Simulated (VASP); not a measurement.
Zn, 1 atom in the cell. It takes space group R-3m (No. 166, trigonal). Conventional cell: a = 5.239 Å, b = 5.239 Å, c = 1.769 Å, α = 90.00°, β = 90.00°, γ = 120.00°. Zn (site symmetry -3m) has 2 Zn at 1.77 Å within 2.4 Å. 

- Program: VASP 6.6.1
- Task: single point
- Functional: LDA
- Potentials or basis: VASP PAW LDA potentials, release 64 (Zn)
- Cutoff: 520 eV
- k mesh: 22 × 22 × 22
- Occupations: gaussian, width 0.15 eV
- Spin: no spin polarisation
- Dipole correction: no
- Further INCAR settings: ALGO = Fast; EDIFF = 1e-06; NBANDS = 12

Potentials or basis: VASP PAW LDA potentials, release 64 (Zn).

Run with:

```bash
$ cat potpaw_LDA.64/Zn/POTCAR > POTCAR
$ mpirun -np 1 vasp_std > vasp.out
```

Hardware: 1 thread of AMD EPYC 9R45 96-Core Processor (Zen 5) (shared host).

Task: Estimate the wall time of this run.

Result: Wall time 100 s on 1 thread of AMD EPYC 9R45 96-Core Processor (Zen 5), on a shared host, peak memory 0.24 GiB. Counts: scf iterations 11, k points 1024.
